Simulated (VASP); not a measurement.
**AlFe: single point with PBEsol-based global hybrid with 25 % exact exchange**

AlFe:

```
CELL_PARAMETERS angstrom
2.82173 0.00000 0.00000
0.00000 2.82173 0.00000
0.00000 0.00000 2.82173
ATOMIC_POSITIONS crystal
Fe 0.50000 0.50000 0.50000
Al 0.00000 0.00000 0.00000
```

| Property | Result |
| --- | --- |
| Program | VASP 6.6.1 |
| Task | single point |
| Functional | PBEsol-based global hybrid with 25 % exact exchange |
| Potentials or basis | VASP PAW PBE potentials, release 64 (Fe_sv, Al) |
| Cutoff | 510 eV |
| k mesh | 5 × 5 × 5 |
| Occupations | fermi-dirac, width 0.05 eV |
| Spin | collinear spin, ferromagnetic start |
| Starting moments | [3.0, 0.0] μB |
| Dipole correction | no |
| Grid for exact exchange (PRECFOCK) | Normal |
| Share of exact exchange | 0.25 |
| Further INCAR settings | ALGO = Normal; EDIFF = 1e-06; NBANDS = 20 |

| Quantity | Value |
| --- | --- |
| Pressure | -2.1 GPa |
| Net moment | 0.87 μB per cell |
| Site moments | Fe +1.01; Al -0.07 μB |
| Valence electrons inside the program's atomic spheres | Fe 13.91; Al 0.94 |

Levels at points of the mesh, in eV from the Fermi level:
Spin up:
| k point | band 7 | band 8 | band 9 | band 10 | band 11 | band 12 | band 13 | band 14 |
| --- | --- | --- | --- | --- | --- | --- | --- | --- |
| (0.00, 0.00, 0.00) | -4.24 | -2.31 | -2.31 | -2.31 | 7.79 | 7.79 | 7.79 | 11.09 |
Spin down:
```tsv
k point	band 7	band 8	band 9	band 10	band 11	band 12
(0.00, 0.00, 0.00)	-2.98	0.67	0.67	0.67	7.61	7.61
```

Wall time 17 min on 1 thread of Intel(R) Xeon(R) Platinum 8259CL CPU @ 2.50GHz (Skylake/Cascade Lake), on a shared host, peak memory 0.16 GiB.

Caveat: the k points lie up to 0.45 Å⁻¹ apart; the PAW data sets were made with another functional, which shifts forces and pressure a little.
